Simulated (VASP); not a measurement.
Write the native input for VASP 6.6.1 that does the following.

- Task: single point
- Functional: r2SCAN
- Potentials or basis: VASP PAW PBE potentials, release 64 (Ag, La, S)
- Cutoff: 520 eV
- k mesh: 4 × 4 × 4
- Occupations: fermi-dirac, width 0.039 eV
- Spin: no spin polarisation
- Dipole correction: no
- Further INCAR settings: ALGO = Normal; EDIFF = 1e-07; NBANDS = 25

The system is LaAgS2.

```
Ag La S
1.0
     2.13494    1.23261    5.94290
    -2.13494    1.23261    5.94290
     0.00000   -2.46522    5.94290
Ag La S
1 1 2
Direct
  0.02174 0.98272 0.99544
  0.48825 0.50493 0.50280
  0.23529 0.27903 0.24804
  0.72019 0.75415 0.76527
```

One way to write it, as run:

POSCAR

```
LaAgS2
1.0
    2.1349430000      1.2326100000      5.9429030000
   -2.1349430000      1.2326100000      5.9429030000
    0.0000000000     -2.4652200000      5.9429030000
Ag La S
1 1 2
Direct
    1.0217402719     -0.0172757580     -0.0045642967
    0.4882544143      0.5049265222      0.5027951883
    0.2352930041      0.2790323452      0.2480369171
    0.7201884177      0.7541457646      0.7652712766
```

INCAR.step1

```
  ALGO = Normal
  EDIFF = 1E-4
  ENCUT = 520
  GGA = PE
  ISMEAR = -1
  LASPH = True
  LCHARG = False
  LREAL = False
  LWAVE = True
  NBANDS = 25
  NELM = 80
  PREC = Accurate
  SIGMA = 0.039
```

INCAR.step2

```
  ALGO = Normal
  EDIFF = 1E-7
  ENCUT = 520
  ISIF = 2
  ISMEAR = -1
  ISTART = 1
  LASPH = True
  LCHARG = False
  LMIXTAU = True
  LREAL = False
  LWAVE = False
  METAGGA = R2SCAN
  NBANDS = 25
  NELM = 80
  PREC = Accurate
  SIGMA = 0.039
```

KPOINTS

```
k-points
0
Gamma
  4 4 4
```

Potentials or basis: VASP PAW PBE potentials, release 64 (Ag, La, S).

Launch:

```sh
$ cat potpaw_PBE.64/Ag/POTCAR potpaw_PBE.64/La/POTCAR potpaw_PBE.64/S/POTCAR > POTCAR
$ cp INCAR.step1 INCAR
$ mpirun -np 1 vasp_std > vasp.out
$ cp INCAR.step2 INCAR
$ mpirun -np 1 vasp_std > vasp.out
```

It gave:

The pressure is -0.8 GPa, the largest force is 0.437 eV/Å and the band gap on the k mesh is 2.42 eV (least direct gap 2.55 eV).

Caveat: the k points lie up to 0.43 Å⁻¹ apart; the atoms stand as in a frame of molecular dynamics; the PAW data sets were made with another functional, which shifts forces and pressure a little; spin-orbit coupling is left out, which moves the levels of the heavy elements.

Run time: 5.9 min on 1 thread of Intel(R) Xeon(R) 6975P-C (Granite Rapids), on a shared host, peak memory 0.42 GiB.
